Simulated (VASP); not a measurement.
# VN2 (I4/mcm) in VASP: further runs

The runs below take VN2 through single point, with PBE.

Everything below comes from runs of VASP 6.6.1. Logs are shortened: lines on timing, memory, paths and dates and some standing lists are left out, and cuts for length are marked.

## 1. The cell of the first run

It takes space group I4/mcm (No. 140, tetragonal). The conventional cell has a = 4.301 Å, b = 4.301 Å, c = 4.983 Å, α = 90.00°, β = 90.00°, γ = 90.00°. Within 2.8 Å of V (site symmetry 422) lie 8 N at 2.13 Å and 2 V at 2.49 Å. N (site symmetry m2m) has 1 N at 1.40 Å within 1.9 Å.

## 2. Single point, PBE

Contents of INCAR:

```
  ALGO = Normal
  EDIFF = 1E-6
  ENCUT = 600
  GGA = PE
  GGA_COMPAT = False
  ISIF = 2
  ISMEAR = 0
  LASPH = True
  LCHARG = False
  LREAL = False
  LWAVE = False
  NBANDS = 32
  NELM = 120
  PREC = Accurate
  SIGMA = 0.01
```

Contents of KPOINTS:

```
k-points
0
Gamma
  6 6 6
```

Contents of POSCAR:

```
VN2
1.0
   -2.1507500000      2.1507500000      2.4913500000
    2.1507500000     -2.1507500000      2.4913500000
    2.1507500000      2.1507500000     -2.4913500000
V N
2 4
Direct
    0.2500000000      0.2500000000      0.0000000000
    0.7500000000      0.7500000000      0.0000000000
    0.1151000000      0.6151000000      0.7302000000
    0.6151000000      0.8849000000      0.5000000000
    0.8849000000      0.3849000000      0.2698000000
    0.3849000000      0.1151000000      0.5000000000
```

Potentials or basis: VASP PAW PBE potentials, release 64 (V_sv, N).

On the command line:

```sh
> cat potpaw_PBE.64/V_sv/POTCAR potpaw_PBE.64/N/POTCAR > POTCAR
> mpirun -np 1 vasp_std > vasp.out
```

OUTCAR:

```text
EDIFF = 1E-6
   ENCUT = 600
   GGA = PE
   ISIF = 2
   ISMEAR = 0
   LASPH = True
   LREAL = False
   NELM = 120
   PREC = Accurate

 ion  position               nearest neighbor table
   1  0.250  0.250  0.000-   5 2.13   3 2.13   4 2.13   6 2.13   6 2.13   3 2.13   4 2.13   5 2.13
                             2 2.49   2 2.49
   2  0.750  0.750  0.000-   5 2.13   3 2.13   4 2.13   6 2.13   4 2.13   6 2.13   3 2.13   5 2.13
                             1 2.49   1 2.49
   3  0.115  0.615  0.730-   5 1.40   1 2.13   1 2.13   2 2.13   2 2.13
   4  0.615  0.885  0.500-   6 1.40   2 2.13   1 2.13   2 2.13   1 2.13
   5  0.885  0.385  0.270-   3 1.40   2 2.13   1 2.13   2 2.13   1 2.13
   6  0.385  0.115  0.500-   4 1.40   1 2.13   2 2.13   1 2.13   2 2.13

  LATTYP: Found a body centered tetragonal cell.
 ALAT       =     4.3015000000
 C/A-ratio  =     1.1583633616

  Lattice vectors:

 A1 = (  -2.1507500000,   2.1507500000,   2.4913500000)
 A2 = (   2.1507500000,  -2.1507500000,   2.4913500000)
 A3 = (   2.1507500000,   2.1507500000,  -2.4913500000)

Analysis of symmetry for initial positions (statically):
=====================================================================
 Subroutine PRICEL returns:
 Original cell was already a primitive cell.

 Routine SETGRP: Setting up the symmetry group for a
 body centered tetragonal supercell.

 Subroutine GETGRP returns: Found 16 space group operations
 (whereof  8 operations were pure point group operations)
 out of a pool of 16 trial point group operations.

The static configuration has the point symmetry C_4h.
 The point group associated with its full space group is D_4h.

Analysis of symmetry for dynamics (positions and initial velocities):
=====================================================================
 Subroutine PRICEL returns:
 Original cell was already a primitive cell.

 Routine SETGRP: Setting up the symmetry group for a
 body centered tetragonal supercell.

 Subroutine GETGRP returns: Found 16 space group operations
 (whereof  8 operations were pure point group operations)
 out of a pool of 16 trial point group operations.

The dynamic configuration has the point symmetry C_4h.
 The point group associated with its full space group is D_4h.

 Subroutine INISYM returns: Found 16 space group operations
 (whereof  8 operations are pure point group operations),
 and found     1 'primitive' translations

----------------------------------------------------------------------------------------

                                     Primitive cell

  volume of cell :      46.0972

  direct lattice vectors                    reciprocal lattice vectors
    -2.150750000  2.150750000  2.491350000     0.000000000  0.232477043  0.200694403
     2.150750000 -2.150750000  2.491350000     0.232477043  0.000000000  0.200694403
     2.150750000  2.150750000 -2.491350000     0.232477043  0.232477043  0.000000000

  length of vectors
     3.931701406  3.931701406  3.931701406     0.307121830  0.307121830  0.328772187

  position of ions in fractional coordinates (direct lattice)
     0.250000000  0.250000000  0.000000000
     0.750000000  0.750000000  0.000000000
     0.115100000  0.615100000  0.730200000
     0.615100000  0.884900000  0.500000000
     0.884900000  0.384900000  0.269800000
     0.384900000  0.115100000  0.500000000

  ion indices of the primitive-cell ions
   primitive index   ion index
                 1           1
                 2           2
                 3           3
                 4           4
                 5           5
                 6           6

----------------------------------------------------------------------------------------

 KPOINTS: k-points

Automatic generation of k-mesh.
 Grid dimensions read from file:
 generate k-points for:    6    6    6

 Generating k-lattice:

  Cartesian coordinates                     Fractional coordinates (reciprocal lattice)
     0.000000000  0.038746174  0.033449067     0.166666667  0.000000000  0.000000000
     0.038746174  0.000000000  0.033449067     0.000000000  0.166666667  0.000000000
     0.038746174  0.038746174  0.000000000     0.000000000  0.000000000  0.166666667

  Length of vectors
     0.051186972  0.051186972  0.054795364

  Shift w.r.t. Gamma in fractional coordinates (k-lattice)
     0.000000000  0.000000000  0.000000000

 Subroutine IBZKPT returns following result:
 ===========================================

 Found     30 irreducible k-points:

 Following reciprocal coordinates:
            Coordinates               Weight
  0.000000  0.000000  0.000000      1.000000
  0.166667 -0.000000  0.000000      8.000000
  0.333333 -0.000000  0.000000      8.000000
  0.500000  0.000000  0.000000      4.000000
  0.166667  0.166667  0.000000      8.000000
  0.333333  0.166667  0.000000     16.000000
[... 16 lines left out ...]
 -0.333333 -0.333333  0.166667      8.000000
 -0.166667 -0.333333  0.166667      8.000000
 [... further k-points ...]
   k-points           NKPTS =     30   k-points in BZ     NKDIM =     30   number of bands    NBANDS=     32
   number of dos      NEDOS =    301   number of ions     NIONS =      6
   total plane-waves  NPLWV =  32768
   dimension x,y,z NGX =    32 NGY =   32 NGZ =   32
   dimension x,y,z NGXF=    64 NGYF=   64 NGZF=   64
   ions per type =               2   4
   NGX,Y,Z   is equivalent  to a cutoff of  13.53, 13.53, 13.53 a.u.
   NGXF,Y,Z  is equivalent  to a cutoff of  27.06, 27.06, 27.06 a.u.
 SYSTEM =  unknown system
   PREC   = accura    normal or accurate (medium, high low for compatibility)
   ISTART =      0    job   : 0-new  1-cont  2-samecut
   ICHARG =      2    charge: 1-file 2-atom 10-const
   ISPIN  =      1    spin polarized calculation?
   LNONCOLLINEAR =      F non collinear calculations
   LSORBIT =      F    spin-orbit coupling
   LASPH  =      T    aspherical Exc in radial PAW
   ENCUT  =  600.0 eV  44.10 Ry    6.64 a.u.   7.85  7.85  7.85*2*pi/ulx,y,z
   NELM   =    120;   NELMIN=  2; NELMDL= -5     # of ELM steps
   EDIFF  = 0.1E-05   stopping-criterion for ELM
   LREAL  =      F    real-space projection
   EDIFFG = 0.1E-04   stopping-criterion for IOM
   NSW    =      0    number of steps for IOM
   IBRION =     -1    ionic relax: 0-MD 1-quasi-New 2-CG
   NFREE  =      0    steps in history (QN), initial steepest desc. (CG)
   ISIF   =      2    stress and relaxation
   ISYM   =      2    0-nonsym 1-usesym 2-fastsym
   POTIM  = 0.5000    time-step for ionic-motion
   TEBEG  =    0.0;   TEEND  =   0.0 temperature during run
   PSTRESS=    0.0 pullay stress
   NELECT =      46.0000    total number of electrons
   NUPDOWN=      -1.0000    fix difference up-down
   EMIN   =  10.00;   EMAX   =-10.00  energy-range for DOS
   EFERMI =   0.00;   METHOD = LEGACY
   ISMEAR =     0;   SIGMA  =   0.01  broadening in eV -4-tet -1-fermi 0-gaus
   EFERMI_NEDOS =   21; number of points for ismear=-14 and -15
   IALGO  =     38    algorithm
   IMIX   =      4    mixing-type and parameters
     AMIX     =   0.40;   BMIX     =  1.00
     AMIX_MAG =   1.60;   BMIX_MAG =  1.00
  volume/ion in A,a.u.               =       7.68        51.85
  Fermi-wavevector in a.u.,A,eV,Ry     =   1.635947  3.091492 36.413581  2.676323
  Thomas-Fermi vector in A             =   2.727335
   LORBIT       =      0    0 simple, 1 ext, 2 COOP (PROOUT), +10 PAW based schemes
   GGA     = PE    functional components
   LHFCALC =     F    Hartree Fock is set to
   AEXX    =    0.0000 exact exchange contribution
   IVDW    =     0    specifies the selected vdW correction
   LEPSILON=     F    determine dielectric tensor
   LRPA    =     F    only Hartree local field effects (RPA)
 non-spin polarized calculation
 Gauss-broadening in eV      SIGMA  =   0.01
  energy-cutoff  :      600.00
  volume of cell :       46.10
 maximum number of plane-waves:      1561
   NGX = 15   NGY = 15   NGZ = 15

 number of electron      45.9999996 magnetization

 Free energy of the ion-electron system (eV)
  ---------------------------------------------------
  ext. energy  EPLUGINS =         0.00000000
  ---------------------------------------------------
  free energy    TOTEN  =       -53.34817955 eV

  energy without entropy =      -53.34800287  energy(sigma->0) =      -53.34809121

 E-fermi :  11.4246     XC(G=0): -13.6665

 val. band max:       11.4214803033   @ k =   0.5000   0.5000   0.3333
 cond. band min:      11.4495830347   @ k =   0.5000   0.5000   0.0000
 fundamental gap:      0.0281027314
 Fermi energy:        11.4245668669

 k-point     1 :       0.0000    0.0000    0.0000
  band No.  band energies     occupation
      1     -54.1774      2.00000
      2     -54.0161      2.00000
      3     -28.2634      2.00000
      4     -28.0285      2.00000
      5     -28.0285      2.00000
      6     -28.0185      2.00000
[... 24 lines left out ...]
     31      13.6874      0.00000
     32      15.8823      0.00000

 k-point     2 :       0.1667   -0.0000    0.0000
  band No.  band energies     occupation
      1     -54.1664      2.00000
      2     -54.0268      2.00000
      3     -28.2109      2.00000
      4     -28.0309      2.00000
      5     -28.0299      2.00000
      6     -28.0234      2.00000
[... 24 lines left out ...]
     31      14.0829      0.00000
     32      15.4692      0.00000

 k-point     3 :       0.3333   -0.0000    0.0000
  band No.  band energies     occupation
      1     -54.1366      2.00000
      2     -54.0560      2.00000
      3     -28.0669      2.00000
      4     -28.0335      2.00000
      5     -28.0333      2.00000
      6     -28.0320      2.00000
[... 24 lines left out ...]
     31      14.3696      0.00000
     32      14.6488      0.00000

 k-point     4 :       0.5000    0.0000    0.0000
  band No.  band energies     occupation
      1     -54.0962      2.00000
      2     -54.0962      2.00000
      3     -28.0389      2.00000
      4     -28.0389      2.00000
      5     -28.0317      2.00000
      6     -28.0317      2.00000
[... 654 lines left out ...]
     31      14.3608      0.00000
     32      15.2298      0.00000

 k-point    23 :      -0.3333   -0.3333    0.1667
  band No.  band energies     occupation
      1     -54.1188      2.00000
      2     -54.0728      2.00000
      3     -28.1466      2.00000
      4     -28.1056      2.00000
      5     -28.0979      2.00000
      6     -27.9709      2.00000
[... 24 lines left out ...]
     31      14.4494      0.00000
     32      15.2390      0.00000

 k-point    24 :      -0.1667   -0.3333    0.1667
  band No.  band energies     occupation
      1     -54.1083      2.00000
      2     -54.0843      2.00000
      3     -28.0946      2.00000
      4     -28.0929      2.00000
      5     -27.9723      2.00000
      6     -27.9701      2.00000
[... 24 lines left out ...]
     31      14.5769      0.00000
     32      15.0211      0.00000

 [... further k-points ...]
[... 5 lines left out ...]
  --------------------------------------------------------------------------------------
  -------------------------------------------------------------------------------------
  Total       -0.3134775     -0.3134775      0.1191464      0.0000000      0.0000000     -0.0000000
  in kB      -10.8953788    -10.8953788      4.1411116      0.0000000      0.0000000     -0.0000000
  external PRESSURE =      -5.8832153 kB  Pullay stress =       0.0000000 kB

 VOLUME and BASIS-vectors are now :
 -----------------------------------------------------------------------------
  energy-cutoff  :      600.00
  volume of cell :       46.10
      direct lattice vectors                 reciprocal lattice vectors
    -2.150750000  2.150750000  2.491350000     0.000000000  0.232477043  0.200694403
     2.150750000 -2.150750000  2.491350000     0.232477043  0.000000000  0.200694403
     2.150750000  2.150750000 -2.491350000     0.232477043  0.232477043  0.000000000

 POSITION                                       TOTAL-FORCE (eV/Angst)
 -----------------------------------------------------------------------------------
      0.00000      0.00000      1.24568        -0.000000      0.000000     -0.000000
      0.00000      0.00000      3.73703         0.000000      0.000000     -0.000000
      2.64585      0.49510      0.00000        -0.287759     -0.287759     -0.000000
      1.65565      0.49510      2.49135         0.287759     -0.287759     -0.000000
     -0.49510      1.65565      2.49135         0.287759      0.287759      0.000000
      0.49510      1.65565      0.00000        -0.287759      0.287759     -0.000000
 -----------------------------------------------------------------------------------
    total drift:                               -0.000000      0.000000     -0.000000

  FREE ENERGIE OF THE ION-ELECTRON SYSTEM (eV)
  ---------------------------------------------------
  free  energy   TOTEN  =       -53.3481795477 eV

  energy  without entropy=      -53.3480028725  energy(sigma->0) =      -53.34809121
```

Wall time 49 s (1 thread of Intel Xeon 8481C, shared host); peak memory 0.2 GiB.

What came out:

| Quantity | Value |
| --- | --- |
| Free energy | -53.3482 eV |
| Pressure | -0.6 GPa |
| Largest force | 0.407 eV/Å |
| Band gap on the k mesh | zero (bands 23 and 24 overlap by 0.24 eV) |

Forces in eV/Å, atoms in the order of the input:
```
V    0.000  0.000  0.000
V    0.000  0.000  0.000
N   -0.288 -0.288  0.000
N    0.288 -0.288  0.000
N    0.288  0.288  0.000
N   -0.288  0.288  0.000
```

Stress tensor (GPa, compression positive):
```
-1.09  0.00  0.00
 0.00 -1.09  0.00
 0.00  0.00  0.41
```

Caveat: the run has no spin polarisation. With open d or f shells a metallic result of PBE can be an artefact of self-interaction; +U or a hybrid may open a gap.

(Continued in part 2 of 2.)

The gap in the log of VASP goes by the Fermi energy; the results here count the filled bands.